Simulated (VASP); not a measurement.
# Ir (Pm-3m) in VASP: single point with LDA

Aim: the single point of Ir with LDA.

Program: VASP 6.6.1. These are calculated values, not measurements. Logs are shortened: lines on timing, memory, paths and dates and some standing lists are left out, and cuts for length are marked.

### Step 1. The cell of the first run

The structure is cubic, space group Pm-3m (No. 221). The conventional cell has a = 2.537 Å, b = 2.537 Å, c = 2.537 Å, α = 90.00°, β = 90.00°, γ = 90.00°. Within 3.3 Å of Ir (site symmetry m-3m) lie 6 Ir at 2.54 Å.

This isn't the form of Ir at room conditions, which is fcc.

### Step 2. Single point, LDA

Input file INCAR:

```
SYSTEM = Ir
PREC = Accurate
ENCUT = 560
EDIFF = 1E-6
ISMEAR = -1
SIGMA = 0.05
LREAL = .FALSE.
LASPH = .TRUE.
NELM = 120
ALGO = Normal
ISIF = 2
LWAVE = .FALSE.
LCHARG = .FALSE.
NBANDS = 14
GGA_COMPAT = .FALSE.
```

Input file KPOINTS:

```
regular mesh
0
G
  9 9 9
  0 0 0
```

Input file POSCAR:

```
Ir
1.0
    2.5372696260      0.0000000000      0.0000000000
    0.0000000000      2.5372696260      0.0000000000
    0.0000000000      0.0000000000      2.5372696260
Ir
1
Direct
    0.0000000000      0.0000000000      0.0000000000
```

Potentials or basis: VASP PAW LDA potentials, release 64 (Ir_sv_GW).

On the command line:

```bash
> cat potpaw_LDA.64/Ir_sv_GW/POTCAR > POTCAR
> mpirun -np 1 vasp_std > vasp.out
```

OUTCAR:

```text
SYSTEM = Ir
   PREC = Accurate
   ENCUT = 560
   EDIFF = 1E-6
   ISMEAR = -1
   LREAL = .FALSE.
   LASPH = .TRUE.
   NELM = 120
   ISIF = 2

 ion  position               nearest neighbor table
   1  0.000  0.000  0.000-

  LATTYP: Found a simple cubic cell.
 ALAT       =     2.5372696260

  Lattice vectors:

 A1 = (   2.5372696260,   0.0000000000,   0.0000000000)
 A2 = (   0.0000000000,   2.5372696260,   0.0000000000)
 A3 = (   0.0000000000,   0.0000000000,   2.5372696260)

Analysis of symmetry for initial positions (statically):
=====================================================================
 Subroutine PRICEL returns:
 Original cell was already a primitive cell.

 Routine SETGRP: Setting up the symmetry group for a
 simple cubic supercell.

 Subroutine GETGRP returns: Found 48 space group operations
 (whereof 48 operations were pure point group operations)
 out of a pool of 48 trial point group operations.

The static configuration has the point symmetry O_h .

Analysis of symmetry for dynamics (positions and initial velocities):
=====================================================================
 Subroutine PRICEL returns:
 Original cell was already a primitive cell.

 Routine SETGRP: Setting up the symmetry group for a
 simple cubic supercell.

 Subroutine GETGRP returns: Found 48 space group operations
 (whereof 48 operations were pure point group operations)
 out of a pool of 48 trial point group operations.

The dynamic configuration has the point symmetry O_h .

 Subroutine INISYM returns: Found 48 space group operations
 (whereof 48 operations are pure point group operations),
 and found     1 'primitive' translations

----------------------------------------------------------------------------------------

                                     Primitive cell

  volume of cell :      16.3343

  direct lattice vectors                    reciprocal lattice vectors
     2.537269626  0.000000000  0.000000000     0.394124452  0.000000000  0.000000000
     0.000000000  2.537269626  0.000000000     0.000000000  0.394124452  0.000000000
     0.000000000  0.000000000  2.537269626     0.000000000  0.000000000  0.394124452

  length of vectors
     2.537269626  2.537269626  2.537269626     0.394124452  0.394124452  0.394124452

  position of ions in fractional coordinates (direct lattice)
     0.000000000  0.000000000  0.000000000

  ion indices of the primitive-cell ions
   primitive index   ion index
                 1           1

----------------------------------------------------------------------------------------

 KPOINTS: regular mesh

Automatic generation of k-mesh.
 Grid dimensions read from file:
 generate k-points for:    9    9    9

 Generating k-lattice:

  Cartesian coordinates                     Fractional coordinates (reciprocal lattice)
     0.043791606  0.000000000  0.000000000     0.111111111  0.000000000  0.000000000
     0.000000000  0.043791606  0.000000000     0.000000000  0.111111111  0.000000000
     0.000000000  0.000000000  0.043791606     0.000000000  0.000000000  0.111111111

  Length of vectors
     0.043791606  0.043791606  0.043791606

  Shift w.r.t. Gamma in fractional coordinates (k-lattice)
     0.000000000  0.000000000  0.000000000

 Subroutine IBZKPT returns following result:
 ===========================================

 Found     35 irreducible k-points:

 Following reciprocal coordinates:
            Coordinates               Weight
  0.000000  0.000000  0.000000      1.000000
  0.111111  0.000000  0.000000      6.000000
  0.222222  0.000000  0.000000      6.000000
  0.333333  0.000000  0.000000      6.000000
  0.444444  0.000000  0.000000      6.000000
  0.111111  0.111111  0.000000     12.000000
[... 16 lines left out ...]
  0.333333  0.333333  0.111111     24.000000
  0.444444  0.333333  0.111111     48.000000
 [... further k-points ...]
   k-points           NKPTS =     35   k-points in BZ     NKDIM =     35   number of bands    NBANDS=     14
   number of dos      NEDOS =    301   number of ions     NIONS =      1
   total plane-waves  NPLWV =   8000
   dimension x,y,z NGX =    20 NGY =   20 NGZ =   20
   dimension x,y,z NGXF=    40 NGYF=   40 NGZF=   40
   ions per type =               1
   NGX,Y,Z   is equivalent  to a cutoff of  13.10, 13.10, 13.10 a.u.
   NGXF,Y,Z  is equivalent  to a cutoff of  26.21, 26.21, 26.21 a.u.
 SYSTEM =  Ir
   PREC   = accura    normal or accurate (medium, high low for compatibility)
   ISTART =      0    job   : 0-new  1-cont  2-samecut
   ICHARG =      2    charge: 1-file 2-atom 10-const
   ISPIN  =      1    spin polarized calculation?
   LNONCOLLINEAR =      F non collinear calculations
   LSORBIT =      F    spin-orbit coupling
   LASPH  =      T    aspherical Exc in radial PAW
   ENCUT  =  560.0 eV  41.16 Ry    6.42 a.u.   4.90  4.90  4.90*2*pi/ulx,y,z
   NELM   =    120;   NELMIN=  2; NELMDL= -5     # of ELM steps
   EDIFF  = 0.1E-05   stopping-criterion for ELM
   LREAL  =      F    real-space projection
   EDIFFG = 0.1E-04   stopping-criterion for IOM
   NSW    =      0    number of steps for IOM
   IBRION =     -1    ionic relax: 0-MD 1-quasi-New 2-CG
   NFREE  =      0    steps in history (QN), initial steepest desc. (CG)
   ISIF   =      2    stress and relaxation
   ISYM   =      2    0-nonsym 1-usesym 2-fastsym
   POTIM  = 0.5000    time-step for ionic-motion
   TEBEG  =    0.0;   TEEND  =   0.0 temperature during run
   PSTRESS=    0.0 pullay stress
   NELECT =      17.0000    total number of electrons
   NUPDOWN=      -1.0000    fix difference up-down
   EMIN   =  10.00;   EMAX   =-10.00  energy-range for DOS
   EFERMI =   0.00;   METHOD = LEGACY
   ISMEAR =    -1;   SIGMA  =   0.05  broadening in eV -4-tet -1-fermi 0-gaus
   EFERMI_NEDOS =   21; number of points for ismear=-14 and -15
   IALGO  =     38    algorithm
   IMIX   =      4    mixing-type and parameters
     AMIX     =   0.40;   BMIX     =  1.00
     AMIX_MAG =   1.60;   BMIX_MAG =  1.00
  volume/ion in A,a.u.               =      16.33       110.23
  Fermi-wavevector in a.u.,A,eV,Ry     =   1.659044  3.135138 37.449034  2.752426
  Thomas-Fermi vector in A             =   2.746520
   LORBIT       =      0    0 simple, 1 ext, 2 COOP (PROOUT), +10 PAW based schemes
   GGA     = CA    functional components
   LHFCALC =     F    Hartree Fock is set to
   AEXX    =    0.0000 exact exchange contribution
   IVDW    =     0    specifies the selected vdW correction
   LEPSILON=     F    determine dielectric tensor
   LRPA    =     F    only Hartree local field effects (RPA)
 non-spin polarized calculation
  energy-cutoff  :      560.00
  volume of cell :       16.33
 maximum number of plane-waves:       503
 NGX is ok and might be reduce to    20

 number of electron      17.0000001 magnetization

 Free energy of the ion-electron system (eV)
  ---------------------------------------------------
  ext. energy  EPLUGINS =         0.00000000
  ---------------------------------------------------
  free energy    TOTEN  =        -9.74982455 eV

  energy without entropy =       -9.73161893  energy(sigma->0) =       -9.74072174

 E-fermi :   9.9215     XC(G=0): -13.7191

 val. band max:        9.9081062932   @ k =   0.2222   0.0000   0.0000
 cond. band min:       9.9506709693   @ k =   0.2222   0.1111   0.0000
 fundamental gap:      0.0425646761
 Fermi energy:         9.9215058671

 k-point     1 :       0.0000    0.0000    0.0000
  band No.  band energies     occupation
      1     -82.0180      2.00000
      2     -38.6927      2.00000
      3     -38.6927      2.00000
      4     -38.6927      2.00000
      5       0.4814      2.00000
      6       3.6296      2.00000
      7       3.6296      2.00000
      8      11.3081      0.00000
      9      11.3081      0.00000
     10      11.3081      0.00000
     11      25.4342      0.00000
     12      25.4342      0.00000
     13      25.4342      0.00000
     14      31.9258      0.00000

 k-point     2 :       0.1111    0.0000    0.0000
  band No.  band energies     occupation
      1     -82.0121      2.00000
      2     -38.7947      2.00000
      3     -38.6848      2.00000
      4     -38.6848      2.00000
      5       0.8654      2.00000
      6       3.7118      2.00000
      7       4.0273      2.00000
      8      10.8723      0.00000
      9      10.8723      0.00000
     10      11.3419      0.00000
     11      23.4141      0.00000
     12      26.1637      0.00000
     13      26.1637      0.00000
     14      32.0965      0.00000

 k-point     3 :       0.2222    0.0000    0.0000
  band No.  band energies     occupation
      1     -81.9961      2.00000
      2     -39.0477      2.00000
      3     -38.6637      2.00000
      4     -38.6637      2.00000
      5       1.7796      2.00000
      6       3.9270      2.00000
      7       5.2604      2.00000
      8       9.9081      1.13320
      9       9.9081      1.13320
     10      11.4285      0.00000
     11      20.2677      0.00000
     12      27.9240      0.00000
     13      27.9240      0.00000
     14      29.1311      0.00000
[... 324 lines left out ...]
 k-point    23 :       0.3333    0.3333    0.1111
  band No.  band energies     occupation
      1     -81.9296      2.00000
      2     -39.2523      2.00000
      3     -39.2408      2.00000
      4     -38.6832      2.00000
      5       4.3750      2.00000
      6       5.1961      2.00000
      7       8.2215      2.00000
      8       8.2782      2.00000
      9       9.4848      1.99968
     10      10.7016      0.00000
     11      19.9149      0.00000
     12      22.6486      0.00000
     13      28.1751      0.00000
     14      30.0862      0.00000

 k-point    24 :       0.4444    0.3333    0.1111
  band No.  band energies     occupation
      1     -81.9177      2.00000
      2     -39.4201      2.00000
      3     -39.2262      2.00000
      4     -38.6673      2.00000
      5       4.0603      2.00000
      6       5.3408      2.00000
      7       7.9207      2.00000
      8       8.3996      2.00000
      9      10.0058      0.31275
     10      13.4426      0.00000
     11      17.3154      0.00000
     12      23.8048      0.00000
     13      26.0060      0.00000
     14      29.8130      0.00000

 [... further k-points ...]

------------------------ aborting loop because EDIFF is reached ----------------------------------------

  FORCE on cell =-STRESS in cart. coord.  units (eV):
  Direction    XX          YY          ZZ          XY          YZ          ZX
  --------------------------------------------------------------------------------------
  -------------------------------------------------------------------------------------
  Total       -0.3434757     -0.3434757     -0.3434757     -0.0000000     -0.0000000     -0.0000000
  in kB      -33.6904437    -33.6904437    -33.6904437     -0.0000000     -0.0000000     -0.0000000
  external PRESSURE =     -33.6904437 kB  Pullay stress =       0.0000000 kB

 VOLUME and BASIS-vectors are now :
 -----------------------------------------------------------------------------
  energy-cutoff  :      560.00
  volume of cell :       16.33
      direct lattice vectors                 reciprocal lattice vectors
     2.537269626  0.000000000  0.000000000     0.394124452  0.000000000  0.000000000
     0.000000000  2.537269626  0.000000000     0.000000000  0.394124452  0.000000000
     0.000000000  0.000000000  2.537269626     0.000000000  0.000000000  0.394124452

 POSITION                                       TOTAL-FORCE (eV/Angst)
 -----------------------------------------------------------------------------------
      0.00000      0.00000      0.00000         0.000000      0.000000      0.000000
 -----------------------------------------------------------------------------------
    total drift:                               -0.000000     -0.000000     -0.000000

  FREE ENERGIE OF THE ION-ELECTRON SYSTEM (eV)
  ---------------------------------------------------
  free  energy   TOTEN  =        -9.7498245491 eV

  energy  without entropy=       -9.7316189342  energy(sigma->0) =       -9.74072174
```

Run time: 4.9 s. Hardware: 1 thread of AMD EPYC 7R13 (Zen 3), shared host; peak memory 0.1 GiB.

Results:

- Free energy: -9.7498 eV
- Pressure: -3.4 GPa
- Band gap on the k mesh: zero (an odd number of electrons rules out a gap without spin polarisation)

Caveat: the cell stands under tension; spin-orbit coupling is left out, which moves the levels of the heavy elements.

The gap in the log of VASP goes by the Fermi energy; the results here count the filled bands.